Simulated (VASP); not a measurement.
# PbSe (Fm-3m) in VASP: single point with LDA

Aim: the single point of PbSe with LDA.

Program: VASP 6.6.1. These are calculated values, not measurements. Logs are shortened: lines on timing, memory, paths and dates and some standing lists are left out, and cuts for length are marked.

## Step 1: The cell of the first run

The structure is cubic, space group Fm-3m (No. 225). Conventional cell: a = 6.041 Å, b = 6.041 Å, c = 6.041 Å, α = 90.00°, β = 90.00°, γ = 90.00°. Pb (site symmetry m-3m) has 6 Se at 3.02 Å within 4.0 Å. Within 4.0 Å of Se (site symmetry m-3m) lie 6 Pb at 3.02 Å.

## Step 2: Single point, LDA

Contents of POSCAR:

```
PbSe
1.0
    0.0000000000      3.0204942830      3.0204942830
    3.0204942830      0.0000000000      3.0204942830
    3.0204942830      3.0204942830      0.0000000000
Pb Se
1 1
Direct
    0.0000000000      0.0000000000      0.0000000000
    0.5000000000      0.5000000000      0.5000000000
```

Contents of INCAR.step1:

```
SYSTEM = PbSe
ALGO     = Normal         ! electronic algorithm
EDIFF    = 1E-6           ! SCF threshold, eV
ENCUT    = 400            ! plane-wave cutoff, eV
GGA_COMPAT= .False.      
ISIF     = 2              ! what is computed and relaxed
ISMEAR   = 0              ! smearing method
LASPH    = .True.         ! aspherical terms in the spheres
LCHARG   = .True.         ! write CHGCAR
LORBIT   = 11             ! projections on sites
LREAL    = .False.        ! projectors in reciprocal space
LWAVE    = .False.        ! write WAVECAR
NBANDS   = 17             ! bands
NEDOS    = 2001           ! points of the DOS
NELM     = 120            ! most SCF steps
PREC     = Accurate       ! precision mode
SIGMA    = 0.1            ! smearing width, eV
```

Contents of KPOINTS.step1:

```
k-points
0
Gamma
  12 12 12
  0 0 0
```

Contents of INCAR.step2:

```
SYSTEM = PbSe
ALGO     = Normal         ! electronic algorithm
EDIFF    = 1E-6           ! SCF threshold, eV
ENCUT    = 400            ! plane-wave cutoff, eV
GGA_COMPAT= .False.      
ICHARG   = 11             ! starting density
ISIF     = 2              ! what is computed and relaxed
ISMEAR   = -5             ! smearing method
LASPH    = .True.         ! aspherical terms in the spheres
LCHARG   = .False.        ! write CHGCAR
LORBIT   = 11             ! projections on sites
LREAL    = .False.        ! projectors in reciprocal space
LWAVE    = .False.        ! write WAVECAR
NBANDS   = 17             ! bands
NEDOS    = 2001           ! points of the DOS
NELM     = 120            ! most SCF steps
PREC     = Accurate       ! precision mode
SIGMA    = 0.1            ! smearing width, eV
```

Contents of KPOINTS.step2:

```
k-points
0
Gamma
  18 18 18
  0 0 0
```

Potentials or basis: VASP PAW LDA potentials, release 64 (Pb_d, Se).

Launch:

```
$ cat potpaw_LDA.64/Pb_d/POTCAR potpaw_LDA.64/Se/POTCAR > POTCAR
$ cp INCAR.step1 INCAR
$ cp KPOINTS.step1 KPOINTS
$ mpirun -np 1 vasp_std > vasp.out
$ cp INCAR.step2 INCAR
$ cp KPOINTS.step2 KPOINTS
$ mpirun -np 1 vasp_std > vasp.out
```

OUTCAR:

```text
SYSTEM = PbSe
   EDIFF = 1E-6
   ENCUT = 400
   ICHARG = 11
   ISIF = 2
   ISMEAR = -5
   LASPH = .True.
   LORBIT = 11
   LREAL = .False.
   NELM = 120
   PREC = Accurate

 ion  position               nearest neighbor table
   1  0.000  0.000  0.000-   2 3.02   2 3.02   2 3.02   2 3.02   2 3.02   2 3.02
   2  0.500  0.500  0.500-   1 3.02   1 3.02   1 3.02   1 3.02   1 3.02   1 3.02

  LATTYP: Found a face centered cubic cell.
 ALAT       =     6.0409885660

  Lattice vectors:

 A1 = (   0.0000000000,   3.0204942830,   3.0204942830)
 A2 = (   3.0204942830,   0.0000000000,   3.0204942830)
 A3 = (   3.0204942830,   3.0204942830,   0.0000000000)

Analysis of symmetry for initial positions (statically):
=====================================================================
 Subroutine PRICEL returns:
 Original cell was already a primitive cell.

 Routine SETGRP: Setting up the symmetry group for a
 face centered cubic supercell.

 Subroutine GETGRP returns: Found 48 space group operations
 (whereof 48 operations were pure point group operations)
 out of a pool of 48 trial point group operations.

The static configuration has the point symmetry O_h .

Analysis of symmetry for dynamics (positions and initial velocities):
=====================================================================
 Subroutine PRICEL returns:
 Original cell was already a primitive cell.

 Routine SETGRP: Setting up the symmetry group for a
 face centered cubic supercell.

 Subroutine GETGRP returns: Found 48 space group operations
 (whereof 48 operations were pure point group operations)
 out of a pool of 48 trial point group operations.

The dynamic configuration has the point symmetry O_h .

 Subroutine INISYM returns: Found 48 space group operations
 (whereof 48 operations are pure point group operations),
 and found     1 'primitive' translations

----------------------------------------------------------------------------------------

                                     Primitive cell

  volume of cell :      55.1143

  direct lattice vectors                    reciprocal lattice vectors
     0.000000000  3.020494283  3.020494283    -0.165535821  0.165535821  0.165535821
     3.020494283  0.000000000  3.020494283     0.165535821 -0.165535821  0.165535821
     3.020494283  3.020494283  0.000000000     0.165535821  0.165535821 -0.165535821

  length of vectors
     4.271623980  4.271623980  4.271623980     0.286716452  0.286716452  0.286716452

  position of ions in fractional coordinates (direct lattice)
     0.000000000  0.000000000  0.000000000
     0.500000000  0.500000000  0.500000000

  ion indices of the primitive-cell ions
   primitive index   ion index
                 1           1
                 2           2

----------------------------------------------------------------------------------------

 KPOINTS: k-points

Automatic generation of k-mesh.
 Grid dimensions read from file:
 generate k-points for:   18   18   18

 Generating k-lattice:

  Cartesian coordinates                     Fractional coordinates (reciprocal lattice)
    -0.009196434  0.009196434  0.009196434     0.055555556  0.000000000  0.000000000
     0.009196434 -0.009196434  0.009196434     0.000000000  0.055555556  0.000000000
     0.009196434  0.009196434 -0.009196434     0.000000000  0.000000000  0.055555556

  Length of vectors
     0.015928692  0.015928692  0.015928692

  Shift w.r.t. Gamma in fractional coordinates (k-lattice)
     0.000000000  0.000000000  0.000000000

 TETIRR: Found    806 inequivalent tetrahedra from    34992

 Subroutine IBZKPT returns following result:
 ===========================================

 Found    195 irreducible k-points:

 Following reciprocal coordinates:
            Coordinates               Weight
  0.000000  0.000000  0.000000      1.000000
  0.055556  0.000000  0.000000      8.000000
  0.111111  0.000000  0.000000      8.000000
  0.166667  0.000000  0.000000      8.000000
  0.222222  0.000000  0.000000      8.000000
  0.277778  0.000000  0.000000      8.000000
[... 16 lines left out ...]
 -0.277778  0.055556  0.000000     24.000000
 -0.222222  0.055556  0.000000     24.000000
 [... further k-points ...]
   k-points           NKPTS =    195   k-points in BZ     NKDIM =    195   number of bands    NBANDS=     17
   number of dos      NEDOS =   2001   number of ions     NIONS =      2
   total plane-waves  NPLWV =  21952
   dimension x,y,z NGX =    28 NGY =   28 NGZ =   28
   dimension x,y,z NGXF=    56 NGYF=   56 NGZF=   56
   ions per type =               1   1
   NGX,Y,Z   is equivalent  to a cutoff of  10.90, 10.90, 10.90 a.u.
   NGXF,Y,Z  is equivalent  to a cutoff of  21.79, 21.79, 21.79 a.u.
 SYSTEM =  PbSe
   PREC   = accura    normal or accurate (medium, high low for compatibility)
   ISTART =      0    job   : 0-new  1-cont  2-samecut
   ICHARG =     11    charge: 1-file 2-atom 10-const
   ISPIN  =      1    spin polarized calculation?
   LNONCOLLINEAR =      F non collinear calculations
   LSORBIT =      F    spin-orbit coupling
   LASPH  =      T    aspherical Exc in radial PAW
   ENCUT  =  400.0 eV  29.40 Ry    5.42 a.u.   6.97  6.97  6.97*2*pi/ulx,y,z
   NELM   =    120;   NELMIN=  2; NELMDL=  0     # of ELM steps
   EDIFF  = 0.1E-05   stopping-criterion for ELM
   LREAL  =      F    real-space projection
   EDIFFG = 0.1E-04   stopping-criterion for IOM
   NSW    =      0    number of steps for IOM
   IBRION =     -1    ionic relax: 0-MD 1-quasi-New 2-CG
   NFREE  =      0    steps in history (QN), initial steepest desc. (CG)
   ISIF   =      2    stress and relaxation
   ISYM   =      2    0-nonsym 1-usesym 2-fastsym
   POTIM  = 0.5000    time-step for ionic-motion
   TEBEG  =    0.0;   TEEND  =   0.0 temperature during run
   PSTRESS=    0.0 pullay stress
   NELECT =      20.0000    total number of electrons
   NUPDOWN=      -1.0000    fix difference up-down
   EMIN   =  10.00;   EMAX   =-10.00  energy-range for DOS
   EFERMI =   0.00;   METHOD = LEGACY
   ISMEAR =    -5;   SIGMA  =   0.10  broadening in eV -4-tet -1-fermi 0-gaus
   EFERMI_NEDOS =   21; number of points for ismear=-14 and -15
   IALGO  =     38    algorithm
   IMIX   =      4    mixing-type and parameters
     AMIX     =   0.40;   BMIX     =  1.00
     AMIX_MAG =   1.60;   BMIX_MAG =  1.00
  volume/ion in A,a.u.               =      27.56       185.96
  Fermi-wavevector in a.u.,A,eV,Ry     =   1.167697  2.206627 18.551764  1.363516
  Thomas-Fermi vector in A             =   2.304194
   LORBIT       =     11    0 simple, 1 ext, 2 COOP (PROOUT), +10 PAW based schemes
   GGA     = CA    functional components
   LHFCALC =     F    Hartree Fock is set to
   AEXX    =    0.0000 exact exchange contribution
   IVDW    =     0    specifies the selected vdW correction
   LEPSILON=     F    determine dielectric tensor
   LRPA    =     F    only Hartree local field effects (RPA)
 non-spin polarized calculation
 Fermi weights with tetrahedron method with Bloechl corrections
  energy-cutoff  :      400.00
  volume of cell :       55.11
 maximum number of plane-waves:      1019

 number of electron      19.9999999 magnetization

 Free energy of the ion-electron system (eV)
  ---------------------------------------------------
  ext. energy  EPLUGINS =         0.00000000
  ---------------------------------------------------
  free energy    TOTEN  =        -9.45649413 eV

  energy without entropy =       -9.45649413  energy(sigma->0) =       -9.45649413

 E-fermi :   5.4700     XC(G=0): -10.0242

 val. band max:        5.4556150168   @ k =   0.5000   0.0000   0.0000
 cond. band min:       5.4803489481   @ k =   0.5000   0.0000   0.0000
 fundamental gap:      0.0247339312
 Fermi energy:         5.4700031580

 k-point     1 :       0.0000    0.0000    0.0000
  band No.  band energies     occupation
      1     -11.4411      2.00000
      2     -11.4411      2.00000
      3     -11.4321      2.00000
      4     -11.4321      2.00000
      5     -11.4321      2.00000
      6      -8.5419      2.00000
[... 9 lines left out ...]
     16      11.8077      0.00000
     17      13.3140      0.00000

 k-point     2 :       0.0556    0.0000    0.0000
  band No.  band energies     occupation
      1     -11.4417      2.00000
      2     -11.4417      2.00000
      3     -11.4319      2.00000
      4     -11.4312      2.00000
      5     -11.4312      2.00000
      6      -8.5164      2.00000
[... 9 lines left out ...]
     16      11.8874      0.00000
     17      13.6508      0.00000

 k-point     3 :       0.1111    0.0000    0.0000
  band No.  band energies     occupation
      1     -11.4439      2.00000
      2     -11.4439      2.00000
      3     -11.4316      2.00000
      4     -11.4282      2.00000
      5     -11.4282      2.00000
      6      -8.4407      2.00000
[... 9 lines left out ...]
     16      12.0962      0.00000
     17      14.3869      0.00000

 k-point     4 :       0.1667    0.0000    0.0000
  band No.  band energies     occupation
      1     -11.4476      2.00000
      2     -11.4476      2.00000
      3     -11.4312      2.00000
      4     -11.4233      2.00000
      5     -11.4233      2.00000
      6      -8.3182      2.00000
[... 9 lines left out ...]
     16      12.4063      0.00000
     17      15.2551      0.00000
[... 343 lines left out ...]
      1     -11.4646      2.00000
      2     -11.4642      2.00000
      3     -11.4294      2.00000
      4     -11.4038      2.00000
      5     -11.4007      2.00000
      6      -7.6683      2.00000
[... 9 lines left out ...]
     16      14.6816      0.00000
     17      16.9810      0.00000

 k-point    23 :      -0.2778    0.0556    0.0000
  band No.  band energies     occupation
      1     -11.4607      2.00000
      2     -11.4589      2.00000
      3     -11.4298      2.00000
      4     -11.4101      2.00000
      5     -11.4059      2.00000
      6      -7.8722      2.00000
[... 9 lines left out ...]
     16      14.0492      0.00000
     17      16.9048      0.00000

 k-point    24 :      -0.2222    0.0556    0.0000
  band No.  band energies     occupation
      1     -11.4560      2.00000
      2     -11.4532      2.00000
      3     -11.4305      2.00000
      4     -11.4168      2.00000
      5     -11.4121      2.00000
      6      -8.0713      2.00000
[... 9 lines left out ...]
     16      13.4768      0.00000
     17      16.0730      0.00000

 [... further k-points ...]
[... 5 lines left out ...]
  --------------------------------------------------------------------------------------
  -------------------------------------------------------------------------------------
  Total        0.0550229      0.0550229      0.0550229      0.0000000      0.0000000     -0.0000000
  in kB        1.5995210      1.5995210      1.5995210      0.0000000      0.0000000     -0.0000000
  external PRESSURE =       1.5995210 kB  Pullay stress =       0.0000000 kB

 VOLUME and BASIS-vectors are now :
 -----------------------------------------------------------------------------
  energy-cutoff  :      400.00
  volume of cell :       55.11
      direct lattice vectors                 reciprocal lattice vectors
     0.000000000  3.020494283  3.020494283    -0.165535821  0.165535821  0.165535821
     3.020494283  0.000000000  3.020494283     0.165535821 -0.165535821  0.165535821
     3.020494283  3.020494283  0.000000000     0.165535821  0.165535821 -0.165535821

 POSITION                                       TOTAL-FORCE (eV/Angst)
 -----------------------------------------------------------------------------------
      0.00000      0.00000      0.00000         0.000000     -0.000000      0.000000
      3.02049      3.02049      3.02049        -0.000000      0.000000     -0.000000
 -----------------------------------------------------------------------------------
    total drift:                               -0.000000      0.000000      0.000000

  FREE ENERGIE OF THE ION-ELECTRON SYSTEM (eV)
  ---------------------------------------------------
  free  energy   TOTEN  =        -9.4564941334 eV

  energy  without entropy=       -9.4564941334  energy(sigma->0) =       -9.45649413

 total charge

# of ion       s       p       d       tot
------------------------------------------
    1        1.470   0.577   9.839  11.887
    2        1.474   2.330   0.020   3.825
--------------------------------------------------
tot          2.945   2.908   9.859  15.712
```

Wall time 96 s (1 thread of Intel Xeon (Emerald Rapids), shared host); peak memory 0.23 GiB.

Results:

```yaml
Valence_electrons_inside_the_program's_atomic_spheres: Pb 11.89; Se 3.83
```

Levels at points of the mesh, in eV from the valence-band top:
| k point | band 8 | band 9 | band 10 | band 11 | band 12 | band 13 |
| --- | --- | --- | --- | --- | --- | --- |
| (0.00, 0.00, 0.00) | -2.09 | -2.09 | -2.09 | 4.65 | 4.65 | 4.65 |
| (0.50, 0.00, 0.00) | -1.64 | -1.64 | 0.00 | 0.02 | 1.48 | 1.48 |
| (0.50, 0.50, 0.00) | -5.39 | -3.54 | -3.54 | 3.41 | 5.62 | 5.62 |

Caveat: spin-orbit coupling is left out, which moves the levels of the heavy elements.
